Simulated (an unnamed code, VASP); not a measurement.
**Two plane-wave programs on MgSe**

INCAR

```
SYSTEM = MgSe
  ALGO = Normal
  EDIFF = 1E-6
  ENCUT = 600
  GGA_COMPAT = .False.
  ISIF = 2
  ISMEAR = 0
  LASPH = .True.
  LCHARG = .True.
  LELF = .True.
  LREAL = .False.
  LVHAR = .True.
  LWAVE = .False.
  NBANDS = 11
  NELM = 120
  PREC = Accurate
  SIGMA = 0.05
```

Contents of KPOINTS:

```
k-points
0
Gamma
  6 6 6
  0 0 0
```

POSCAR

```
MgSe
1.0
    3.3376942735      0.0000000000      0.0000000000
    0.0000000000      3.3376942735      0.0000000000
    0.0000000000      0.0000000000      3.3376942735
Mg Se
1 1
Direct
    0.0000000000      0.0000000000      0.0000000000
    0.5000000000      0.5000000000      0.5000000000
```

Input for the unnamed code:

```yaml
crystal:
  lattice:
    - [3.3376942735, 0.0, 0.0]
    - [0.0, 3.3376942735, 0.0]
    - [0.0, 0.0, 3.3376942735]
  atoms:
    - { symbol: Mg, position: [0.0, 0.0, 0.0] }
    - { symbol: Se, position: [0.5, 0.5, 0.5] }
basis:
  ecutwfc: 420
kpoints:
  mp_grid: { grid: [6, 6, 6] }
hamiltonian:
  xc: lda
scf:
  occupations: { method: gaussian, width: 0.05 }
output:
  forces: true
  stress: true
  eigenvalues: true
```

Alike in both runs: task single point; functional LDA; k mesh 6 × 6 × 6; occupations gaussian, width 0.05 eV; no spin polarisation.

```csv
,VASP,unnamed code
version,VASP 6.6.1,unnamed code
potentials or method,"VASP PAW LDA potentials, release 64 (Mg, Se), cutoff 600 eV","scalar-relativistic, plane waves, PAW"
valence electrons in the cell,8,26
```

The unnamed code gave:

```
gap on the k mesh at the Fermi level (eV) : none
pressure (GPa)                            : 2.5
```

Question: Estimate VASP's values.

Answer: gap on the k mesh at the Fermi level (eV): none; pressure (GPa): 2.1.

LDA's correlation is that of Perdew and Zunger in VASP and of Perdew and Wang (1992) in the unnamed code. A gap of «none» marks a metal or a gap that the smearing closes. VASP's potentials hold 8 valence electrons a cell and the unnamed code's 26, so a difference there can come from the potentials and not from the codes.

How long it took:

|  | unnamed code | VASP |
| --- | --- | --- |
| wall time | 1.5 s | not given |
| run on | 1 thread | 1 core |
| processor | not recorded | Intel Xeon Platinum 8259CL (Skylake/Cascade Lake) |
| launch command | `dft run input.yaml --threads 1 --pin off --max-ram 1228MiB --backend cpu --events-out ev --progress --plain --runs-dir out` | `mpirun -np 1 vasp_std > vasp.out` |

Each run was timed once on a host shared with other jobs, which can slow it. A time includes anything else that the run computed. The unnamed code was a development build. These times show the scale of the cost.
